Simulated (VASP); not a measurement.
## BiIr: single point with PBEsol

BiIr:

```
CELL_PARAMETERS angstrom
0.00000 2.78860 2.78860
2.78860 0.00000 2.78860
2.78860 2.78860 0.00000
ATOMIC_POSITIONS crystal
Ir 0.50000 0.50000 0.50000
Bi 0.00000 0.00000 0.00000
```

```yaml
Program: VASP 6.6.1
Task: single point
Functional: PBEsol
Potentials_or_basis: VASP PAW PBE potentials, release 64 (Ir, Bi_d)
Cutoff: 520 eV
k_mesh: 10 × 10 × 10
Occupations: gaussian, width 0.05 eV
Spin: no spin polarisation
Dipole_correction: no
Further_INCAR_settings: ALGO = Normal; EDIFF = 1e-06; NBANDS = 19
```

```
Pressure               : -2.4 GPa
Band gap on the k mesh : zero (bands 12 and 13 overlap by 2.77 eV)
```

Levels at points of the mesh, in eV from the Fermi level:
| k point | band 10 | band 11 | band 12 | band 13 | band 14 | band 15 |
| --- | --- | --- | --- | --- | --- | --- |
| (0.00, 0.00, 0.00) | -1.71 | -1.71 | 1.93 | 1.93 | 1.93 | 3.82 |
| (0.50, 0.00, 0.00) | -1.25 | -1.25 | -0.91 | 4.27 | 5.89 | 5.89 |
| (0.50, 0.50, 0.00) | -0.99 | -0.99 | -0.84 | -0.84 | -0.34 | 1.51 |

Wall time 16 s on 1 thread of Intel(R) Xeon(R) 6975P-C (Granite Rapids), on a shared host, peak memory 0.19 GiB.

Caveat: the PAW data sets were made with another functional, which shifts forces and pressure a little; spin-orbit coupling is left out, which moves the levels of the heavy elements.
